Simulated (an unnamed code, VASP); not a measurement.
**GaAs: VASP and the unnamed code over several settings**

```
As Ga
1.0
     0.00000    2.86405    2.86405
     2.86405    0.00000    2.86405
     2.86405    2.86405    0.00000
As Ga
1 1
Cartesian
  4.2961 4.2961 4.2961
  0.0000 0.0000 0.0000
```

Single points on this cell with VASP 6.6.1 and the unnamed code. Each row is one pair of runs. Alike in all rows: spin: off; smearing: fermi-dirac, width 0.05 eV.

| level | k mesh | VASP's potentials, cutoff | unnamed code's potentials, cutoff | gap on the k mesh at the Fermi level (eV), VASP | gap on the k mesh at the Fermi level (eV), the unnamed code | least direct gap on the mesh (eV), VASP | least direct gap on the mesh (eV), the unnamed code | pressure (GPa), VASP | pressure (GPa), the unnamed code |
| --- | --- | --- | --- | --- | --- | --- | --- | --- | --- |
| HF | 4 × 4 × 4 | VASP PAW PBE potentials, release 64 (As, Ga_d), 520 eV | unnamed-code PAW, 420 eV | 7.46 | 7.29 | 7.46 | 7.29 | 0.0 | 1.4 |
| r2SCAN50 | 4 × 4 × 4 | VASP PAW PBE potentials, release 64 (As_d, Ga_d), 440 eV | unnamed-code PAW, 500 eV | 3.53 | 3.46 | 3.53 | 3.46 | - | - |
| RPBE+D3(BJ) | 8 × 8 × 8 | VASP PAW PBE potentials, release 64 (As, Ga_d), 520 eV | unnamed-code PAW, 420 eV | 0.35 | 0.35 | 0.35 | 0.35 | -7.5 | -7.7 |
| revPBE+D4 | 8 × 8 × 8 | VASP PAW PBE potentials, release 64 (As, Ga_d), 520 eV | unnamed-code PAW, 420 eV | 0.32 | 0.32 | 0.32 | 0.32 | -2.9 | -3.1 |

Gap on the k mesh at the fermi level (eV): the two programs differ by at most 0.172; least direct gap on the mesh (eV): the two programs differ by at most 0.172; pressure (GPa): the two programs differ by at most 1.43.

VASP's potentials hold 18 valence electrons a cell and the unnamed code's 28 in some rows, so a difference there can come from the potentials and not from the codes.

The k mesh is coarse in some rows, so the values compare programs but aren't converged.

Wall times: revPBE+D4 single point in the unnamed code, 1.1 s on 2 threads; HF single point in the unnamed code, 11 s on 2 threads. Between them, the runs used 1 to 2 threads of various Arm Neoverse and Intel Xeon processors. The times give a sense of scale, and aren't a controlled comparison. The hosts were shared with other jobs. The unnamed code was a development build.
